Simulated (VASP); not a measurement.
# CoO (I4/mmm) in VASP: single point with PBE+U

Aim: the single point of CoO with PBE+U.

Program: VASP 6.6.1. These are calculated values, not measurements. Logs are shortened: lines on timing, memory, paths and dates and some standing lists are left out, and cuts for length are marked.

**1. The cell of the first run**

Symmetry: I4/mmm, No. 139, tetragonal system. Conventional cell: a = 3.016 Å, b = 3.016 Å, c = 4.215 Å, α = 90.00°, β = 90.00°, γ = 90.00°. Within 2.8 Å of Co (site symmetry 4/mmm) lie 6 O at 2.11 to 2.13 Å. O (site symmetry 4/mmm) has 6 Co at 2.11 to 2.13 Å within 2.8 Å.

**2. Single point, PBE+U, collinear spin, ferromagnetic start**

INCAR reads:

```
ALGO = Normal
EDIFF = 1E-6
ENCUT = 700
GGA = PE
GGA_COMPAT = F
ISIF = 2
ISMEAR = 0
ISPIN = 2
LASPH = T
LCHARG = F
LDAU = T
LDAUJ = 0 0
LDAUL = 2 -1
LDAUPRINT = 1
LDAUTYPE = 2
LDAUU = 8 0
LMAXMIX = 4
LORBIT = 11
LREAL = F
LWAVE = F
MAGMOM = 3 3 0 0
NBANDS = 35
NELM = 200
PREC = Accurate
SIGMA = 0.05
```

KPOINTS reads:

```
k-points
0
Gamma
  8 8 8
```

POSCAR reads:

```
CoO
1.0
   -1.5080004400      1.5080004400      2.1072503600
    1.5080004400     -1.5080004400      2.1072503600
    3.0160008800      3.0160008800     -4.2145007200
Co O
2 2
Direct
    0.0000000000      0.0000000000      0.0000000000
    0.0000000000      0.0000000000      0.5000000000
    0.5000000000      0.5000000000      0.0000000000
    0.5000000000      0.5000000000      0.5000000000
```

Potentials or basis: VASP PAW PBE potentials, release 64 (Co_sv, O).

Started as:

```sh
$ cat potpaw_PBE.64/Co_sv/POTCAR potpaw_PBE.64/O/POTCAR > POTCAR
$ mpirun -np 1 vasp_std > vasp.out
```

OUTCAR:

```text
EDIFF = 1E-6
   ENCUT = 700
   GGA = PE
   ISIF = 2
   ISMEAR = 0
   ISPIN = 2
   LASPH = T
   LORBIT = 11
   LREAL = F
   NELM = 200
   PREC = Accurate

 ion  position               nearest neighbor table
   1  0.000  0.000  0.000-   3 2.11   3 2.11   3 2.13   3 2.13   4 2.13   4 2.13
   2  0.000  0.000  0.500-   4 2.11   4 2.11   4 2.13   4 2.13   3 2.13   3 2.13
   3  0.500  0.500  0.000-   1 2.11   1 2.11   1 2.13   1 2.13   2 2.13   2 2.13
   4  0.500  0.500  0.500-   2 2.11   2 2.11   2 2.13   2 2.13   1 2.13   1 2.13

  LATTYP: Found a base centered orthorhombic cell.
 ALAT       =     4.2145007200
 B/A-ratio  =     1.0120461787
 C/A-ratio  =     1.0120461787

  Lattice vectors:

 A1 = (  -1.5080004400,   1.5080004400,   2.1072503600)
 A2 = (   1.5080004400,  -1.5080004400,   2.1072503600)
 A3 = (   3.0160008800,   3.0160008800,   0.0000000000)

Analysis of symmetry for initial positions (statically):
=====================================================================
 Subroutine PRICEL returns following result:

  LATTYP: Found a body centered tetragonal cell.
 ALAT       =     3.0160008800
 C/A-ratio  =     1.3973804676
[... 12 lines left out ...]
 Subroutine GETGRP returns: Found  8 space group operations
 (whereof  8 operations were pure point group operations)
 out of a pool of  8 trial point group operations.

The static configuration has the point symmetry D_2h.

Analysis of symmetry for dynamics (positions and initial velocities):
=====================================================================
 Subroutine PRICEL returns following result:

  LATTYP: Found a body centered tetragonal cell.
 ALAT       =     3.0160008800
 C/A-ratio  =     1.3973804676
[... 12 lines left out ...]
 Subroutine GETGRP returns: Found  8 space group operations
 (whereof  8 operations were pure point group operations)
 out of a pool of  8 trial point group operations.

The dynamic configuration has the point symmetry D_2h.

Analysis of structural, dynamic, and magnetic symmetry:
=====================================================================
 Subroutine PRICEL returns following result:

  LATTYP: Found a body centered tetragonal cell.
 ALAT       =     3.0160008800
 C/A-ratio  =     1.3973804676
[... 12 lines left out ...]
 Subroutine GETGRP returns: Found  8 space group operations
 (whereof  8 operations were pure point group operations)
 out of a pool of  8 trial point group operations.

The overall configuration has the point symmetry D_2h.

 Subroutine INISYM returns: Found  8 space group operations
 (whereof  8 operations are pure point group operations),
 and found     2 'primitive' translations

----------------------------------------------------------------------------------------

                                     Primitive cell

  volume of cell :      19.1681

  direct lattice vectors                    reciprocal lattice vectors
    -1.508000440  1.508000440  2.107250360     0.000000000  0.331564890  0.237276030
[... 136 lines left out ...]
  0.0000  0.9431 -0.0000 -0.0030  0.0000
  0.0007 -0.0000  0.9722 -0.0000 -0.0000
  0.0000 -0.0030 -0.0000  0.9431 -0.0000
 -0.0000  0.0000 -0.0000 -0.0000  0.9397

spin component  2

  0.0564 -0.0000  0.0074 -0.0000  0.0000
 -0.0000  0.4750  0.0000  0.4574  0.0000
  0.0074  0.0000  0.0682  0.0000 -0.0000
 -0.0000  0.4574  0.0000  0.4750 -0.0000
  0.0000  0.0000 -0.0000 -0.0000  0.9319

 occupancies and eigenvectors

  o =  0.0176  v =  0.0000  0.0000  0.0000  0.0000  0.0000  0.0000 -0.7071  0.0000  0.7071  0.0000      0.0000  0.0000  0.0000  0.0000  0.0000  0.0000  0.0000  0.0000  0.0000  0.0000
  o =  0.0528  v =  0.0000  0.0000  0.0000  0.0000  0.0000  0.8997 -0.0000 -0.4364  0.0000 -0.0000      0.0000  0.0000  0.0000  0.0000  0.0000  0.0000  0.0000  0.0000  0.0000  0.0000
  o =  0.0718  v =  0.0000  0.0000  0.0000  0.0000  0.0000  0.4364  0.0000  0.8997 -0.0000  0.0000      0.0000  0.0000  0.0000  0.0000  0.0000  0.0000  0.0000  0.0000  0.0000  0.0000
  o =  0.9319  v =  0.0000  0.0000  0.0000  0.0000  0.0000  0.0000 -0.0000  0.0000 -0.0000 -1.0000      0.0000  0.0000  0.0000  0.0000  0.0000  0.0000  0.0000  0.0000  0.0000  0.0000
  o =  0.9323  v =  0.0000  0.0000  0.0000  0.0000  0.0000 -0.0000  0.7071 -0.0000  0.7071 -0.0000      0.0000  0.0000  0.0000  0.0000  0.0000  0.0000  0.0000  0.0000  0.0000  0.0000
  o =  0.9397  v = -0.0000  0.0000  0.0000  0.0000  1.0000  0.0000  0.0000  0.0000  0.0000  0.0000      0.0000  0.0000  0.0000  0.0000  0.0000  0.0000  0.0000  0.0000  0.0000  0.0000
  o =  0.9401  v = -0.0000  0.7071  0.0000  0.7071 -0.0000  0.0000  0.0000  0.0000  0.0000  0.0000      0.0000  0.0000  0.0000  0.0000  0.0000  0.0000  0.0000  0.0000  0.0000  0.0000
  o =  0.9461  v =  0.0000 -0.7071 -0.0000  0.7071 -0.0000  0.0000  0.0000  0.0000  0.0000  0.0000      0.0000  0.0000  0.0000  0.0000  0.0000  0.0000  0.0000  0.0000  0.0000  0.0000
  o =  0.9698  v = -0.9590 -0.0000  0.2834 -0.0000 -0.0000  0.0000  0.0000  0.0000  0.0000  0.0000      0.0000  0.0000  0.0000  0.0000  0.0000  0.0000  0.0000  0.0000  0.0000  0.0000
  o =  0.9724  v = -0.2834  0.0000 -0.9590  0.0000  0.0000  0.0000  0.0000  0.0000  0.0000  0.0000      0.0000  0.0000  0.0000  0.0000  0.0000  0.0000  0.0000  0.0000  0.0000  0.0000

atom =   2  type =  1  l = 2

 onsite density matrix

spin component  1

  0.9700 -0.0000  0.0007  0.0000 -0.0000
 -0.0000  0.9431  0.0000 -0.0030  0.0000
  0.0007  0.0000  0.9722  0.0000  0.0000
  0.0000 -0.0030  0.0000  0.9431  0.0000
 -0.0000  0.0000  0.0000  0.0000  0.9397

spin component  2

  0.0564 -0.0000  0.0074 -0.0000  0.0000
 -0.0000  0.4750 -0.0000  0.4574  0.0000
  0.0074 -0.0000  0.0682  0.0000 -0.0000
 -0.0000  0.4574  0.0000  0.4750  0.0000
  0.0000  0.0000 -0.0000  0.0000  0.9319

 occupancies and eigenvectors

  o =  0.0176  v =  0.0000  0.0000  0.0000  0.0000  0.0000  0.0000 -0.7071 -0.0000  0.7071  0.0000      0.0000  0.0000  0.0000  0.0000  0.0000  0.0000  0.0000  0.0000  0.0000  0.0000
  o =  0.0528  v =  0.0000  0.0000  0.0000  0.0000  0.0000  0.8997  0.0000 -0.4364 -0.0000 -0.0000      0.0000  0.0000  0.0000  0.0000  0.0000  0.0000  0.0000  0.0000  0.0000  0.0000
  o =  0.0718  v =  0.0000  0.0000  0.0000  0.0000  0.0000  0.4364 -0.0000  0.8997  0.0000  0.0000      0.0000  0.0000  0.0000  0.0000  0.0000  0.0000  0.0000  0.0000  0.0000  0.0000
  o =  0.9319  v =  0.0000  0.0000  0.0000  0.0000  0.0000  0.0000  0.0000  0.0000  0.0000 -1.0000      0.0000  0.0000  0.0000  0.0000  0.0000  0.0000  0.0000  0.0000  0.0000  0.0000
  o =  0.9323  v =  0.0000  0.0000  0.0000  0.0000  0.0000 -0.0000  0.7071  0.0000  0.7071  0.0000      0.0000  0.0000  0.0000  0.0000  0.0000  0.0000  0.0000  0.0000  0.0000  0.0000
  o =  0.9397  v =  0.0000  0.0000 -0.0000  0.0000  1.0000  0.0000  0.0000  0.0000  0.0000  0.0000      0.0000  0.0000  0.0000  0.0000  0.0000  0.0000  0.0000  0.0000  0.0000  0.0000
  o =  0.9401  v =  0.0000 -0.7071 -0.0000 -0.7071  0.0000  0.0000  0.0000  0.0000  0.0000  0.0000      0.0000  0.0000  0.0000  0.0000  0.0000  0.0000  0.0000  0.0000  0.0000  0.0000
  o =  0.9461  v = -0.0000 -0.7071 -0.0000  0.7071  0.0000  0.0000  0.0000  0.0000  0.0000  0.0000      0.0000  0.0000  0.0000  0.0000  0.0000  0.0000  0.0000  0.0000  0.0000  0.0000
  o =  0.9698  v = -0.9590 -0.0000  0.2834 -0.0000  0.0000  0.0000  0.0000  0.0000  0.0000  0.0000      0.0000  0.0000  0.0000  0.0000  0.0000  0.0000  0.0000  0.0000  0.0000  0.0000
  o =  0.9724  v =  0.2834 -0.0000  0.9590  0.0000  0.0000  0.0000  0.0000  0.0000  0.0000  0.0000      0.0000  0.0000  0.0000  0.0000  0.0000  0.0000  0.0000  0.0000  0.0000  0.0000

 number of electron      46.0000016 magnetization       5.9999995

 Free energy of the ion-electron system (eV)
  ---------------------------------------------------
  ext. energy  EPLUGINS =         0.00000000
  ---------------------------------------------------
  free energy    TOTEN  =       -20.47913646 eV

  energy without entropy =      -20.47913646  energy(sigma->0) =      -20.47913646

 E-fermi :   8.6458     XC(G=0): -12.6343

 val. band max:        8.1722947515   @ k =   0.5000  -0.0000   0.0000
 cond. band min:       9.8072062508   @ k =   0.0000   0.0000   0.0000
 fundamental gap:      1.6349114993
 Fermi energy:         8.6458168360

 spin component 1

 k-point     1 :       0.0000    0.0000    0.0000
  band No.  band energies     occupation
      1     -87.9480      1.00000
      2     -87.9433      1.00000
      3     -51.8246      1.00000
      4     -51.8122      1.00000
      5     -51.8119      1.00000
      6     -51.7976      1.00000
[... 1817 lines left out ...]
     34      24.7463      0.00000
     35      29.0013      0.00000

 [... further k-points ...]

------------------------ aborting loop because EDIFF is reached ----------------------------------------

  FORCE on cell =-STRESS in cart. coord.  units (eV):
  Direction    XX          YY          ZZ          XY          YZ          ZX
  --------------------------------------------------------------------------------------
  -------------------------------------------------------------------------------------
  Total        2.7138980      2.7138980      1.9429853      1.4161459     -0.0000000     -0.0000000
  in kB      113.4214120    113.4214120     81.2028047     59.1847080     -0.0000000     -0.0000000
  external PRESSURE =     102.6818762 kB  Pullay stress =       0.0000000 kB

 VOLUME and BASIS-vectors are now :
 -----------------------------------------------------------------------------
  energy-cutoff  :      700.00
  volume of cell :       38.34
      direct lattice vectors                 reciprocal lattice vectors
    -1.508000440  1.508000440  2.107250360     0.000000000  0.331564890  0.237276030
     1.508000440 -1.508000440  2.107250360     0.331564890  0.000000000  0.237276030
     3.016000880  3.016000880 -4.214500720     0.165782445  0.165782445  0.000000000

 POSITION                                       TOTAL-FORCE (eV/Angst)
 -----------------------------------------------------------------------------------
      0.00000      0.00000      0.00000        -0.000000     -0.000000     -0.000000
      1.50800      1.50800     -2.10725         0.000000      0.000000      0.000000
      0.00000      0.00000      2.10725         0.000000      0.000000      0.000000
      1.50800      1.50800      0.00000        -0.000000      0.000000      0.000000
 -----------------------------------------------------------------------------------
    total drift:                                0.000000      0.000000     -0.000000

  FREE ENERGIE OF THE ION-ELECTRON SYSTEM (eV)
  ---------------------------------------------------
  free  energy   TOTEN  =       -20.4791364650 eV

  energy  without entropy=      -20.4791364650  energy(sigma->0) =      -20.47913646

 total charge

# of ion       s       p       d       tot
------------------------------------------
    1        2.150   6.070   6.746  14.966
    2        2.150   6.070   6.746  14.966
    3        1.544   3.504   0.000   5.048
    4        1.544   3.504   0.000   5.048
--------------------------------------------------
tot          7.389  19.147  13.493  40.029

 magnetization (x)

# of ion       s       p       d       tot
------------------------------------------
    1        0.014   0.012   2.755   2.780
    2        0.014   0.012   2.755   2.780
    3        0.020   0.117   0.000   0.137
    4        0.020   0.117   0.000   0.137
--------------------------------------------------
tot          0.068   0.258   5.509   5.835
```

It took 5.8 min on 1 thread of Intel Xeon 6975P-C (Granite Rapids), shared host; peak memory 0.44 GiB.

What came out:

| Quantity | Value |
| --- | --- |
| Free energy | -20.4791 eV |
| Pressure | 10.3 GPa |
| Band gap on the k mesh | 1.63 eV |
| Net moment | 6.00 μB per cell |
| Site moments | Co +2.78; O +0.14 μB |
| Valence electrons inside the program's atomic spheres | Co 14.97; O 5.05 |

Levels at points of the mesh, in eV from the valence-band top:
Spin up:
| k point | band 22 | band 23 | band 24 | band 25 | band 26 | band 27 | band 28 | band 29 | band 30 | band 31 |
| --- | --- | --- | --- | --- | --- | --- | --- | --- | --- | --- |
| (0.00, 0.00, 0.00) | -3.15 | -3.07 | -1.86 | -1.82 | -1.62 | 2.03 | 6.63 | 11.11 | 11.12 | 16.76 |
| (0.50, 0.00, 0.00) | -3.25 | -0.26 | -0.26 | 0.00 | 0.00 | 5.97 | 5.97 | 10.50 | 10.50 | 14.18 |
| (0.50, 0.50, 0.00) | -3.98 | -3.21 | -3.20 | -2.94 | -2.86 | 6.77 | 6.78 | 10.91 | 11.06 | 11.63 |
| (0.00, 0.00, 0.50) | -2.51 | -2.07 | -2.07 | -2.02 | -2.02 | 5.81 | 5.81 | 12.58 | 12.58 | 13.51 |
| (0.50, 0.00, 0.50) | -3.42 | -2.12 | -2.12 | -0.44 | -0.44 | 7.43 | 7.43 | 11.24 | 11.24 | 11.29 |
| (0.50, 0.50, 0.50) | -3.30 | -3.29 | -3.29 | -1.87 | -1.87 | 9.04 | 9.04 | 10.79 | 10.79 | 10.96 |
Spin down:
| k point | band 16 | band 17 | band 18 | band 19 | band 20 | band 21 | band 22 | band 23 | band 24 | band 25 |
| --- | --- | --- | --- | --- | --- | --- | --- | --- | --- | --- |
| (0.00, 0.00, 0.00) | -2.29 | -2.26 | -1.57 | -1.53 | -1.39 | 1.63 | 2.60 | 3.38 | 3.70 | 4.26 |
| (0.50, 0.00, 0.00) | -3.08 | -1.81 | -1.81 | -1.58 | -1.58 | 4.68 | 4.68 | 6.02 | 6.02 | 6.33 |
| (0.50, 0.50, 0.00) | -2.87 | -2.72 | -2.63 | -2.29 | -2.27 | 4.54 | 4.55 | 5.11 | 5.13 | 5.74 |
| (0.00, 0.00, 0.50) | -3.46 | -1.38 | -1.38 | -1.34 | -1.34 | 2.45 | 2.45 | 3.97 | 3.97 | 4.85 |
| (0.50, 0.00, 0.50) | -2.96 | -2.72 | -2.72 | -1.22 | -1.22 | 4.64 | 4.64 | 5.55 | 5.55 | 6.01 |
| (0.50, 0.50, 0.50) | -3.51 | -2.11 | -2.11 | -2.11 | -2.11 | 4.59 | 4.59 | 5.12 | 5.12 | 6.43 |

Eigenvalues of the final occupation matrices:
| site | spin | trace | eigenvalues |
| --- | --- | --- | --- |
| site 1 d | 1 | 4.77 | 0.94 0.94 0.95 0.97 0.97 |
| site 1 d | 2 | 2.01 | 0.02 0.05 0.07 0.93 0.93 |
| site 2 d | 1 | 4.77 | 0.94 0.94 0.95 0.97 0.97 |
| site 2 d | 2 | 2.01 | 0.02 0.05 0.07 0.93 0.93 |

Caveat: the cell stands under pressure. The state reached can hang on the start; a lower one may exist.
